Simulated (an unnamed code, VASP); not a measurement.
**Hf16N5 in VASP and in the unnamed code**

```
CELL_PARAMETERS angstrom
5.16552 -5.54382 -0.00001
-5.18593 -5.56440 0.00001
0.01023 5.55411 -6.50207
ATOMIC_POSITIONS crystal
Hf 0.72359 0.46320 0.50940
Hf 0.46328 0.20220 0.99134
Hf 0.22141 0.96247 0.50553
Hf 0.96479 0.70485 0.99687
Hf 0.78739 0.04658 0.50942
Hf 0.52963 0.78951 0.99134
Hf 0.28570 0.54343 0.50554
Hf 0.03366 0.29240 0.99688
Hf 0.92131 0.16609 0.25381
Hf 0.66130 0.90465 0.74113
Hf 0.42327 0.66250 0.24906
Hf 0.17063 0.40866 0.75070
Hf 0.33408 0.08810 0.25381
Hf 0.08141 0.83686 0.74114
Hf 0.82736 0.58694 0.24907
Hf 0.58165 0.34241 0.75070
N 0.50131 0.50071 0.00104
N 0.25169 0.25108 0.50180
N 0.74857 0.74798 0.49557
N 0.37485 0.87425 0.74812
N 0.87667 0.37607 0.75177
```

Alike in both runs: functional PBE; k mesh 3 × 3 × 3; occupations gaussian, width 0.1 eV; no spin polarisation.

The unnamed code relaxed the structure, and its values are those at the end. VASP's run is a single point on that final structure, the one shown.

|  | VASP | unnamed code |
| --- | --- | --- |
| version | VASP 6.6.1 | unnamed code |
| potentials or method | VASP PAW PBE potentials, release 64 (Hf_pv, N), cutoff 600 eV | scalar-relativistic, plane waves, PAW |
| valence electrons in the cell | 185 | 441 |

```csv
,VASP,unnamed code,unnamed code less VASP
gap on the k mesh at the Fermi level (eV),none,none,-
pressure (GPa),-1.0,0.0,+0.94
rms of the force components (eV/Å),0.035,0.009,-0.0259
```

A gap of «none» marks a metal or a gap that the smearing closes. VASP's potentials hold 185 valence electrons a cell and the unnamed code's 441, so a difference there can come from the potentials and not from the codes.

Neither program's run includes spin-orbit coupling.

Time and hardware:

- unnamed code: 78 s of wall time on 4 threads of an AMD EPYC 9R45 (Zen 5), started by `dft run input.yaml --threads 4 --pin off --max-ram 9216MiB --backend cpu --events-out ev --progress --plain --runs-dir out`.

Each run was timed once on a shared host, so it is rough. The unnamed code's time covers its whole relaxation, of 4 steps. The unnamed code was a development build. These times show the scale of the cost.
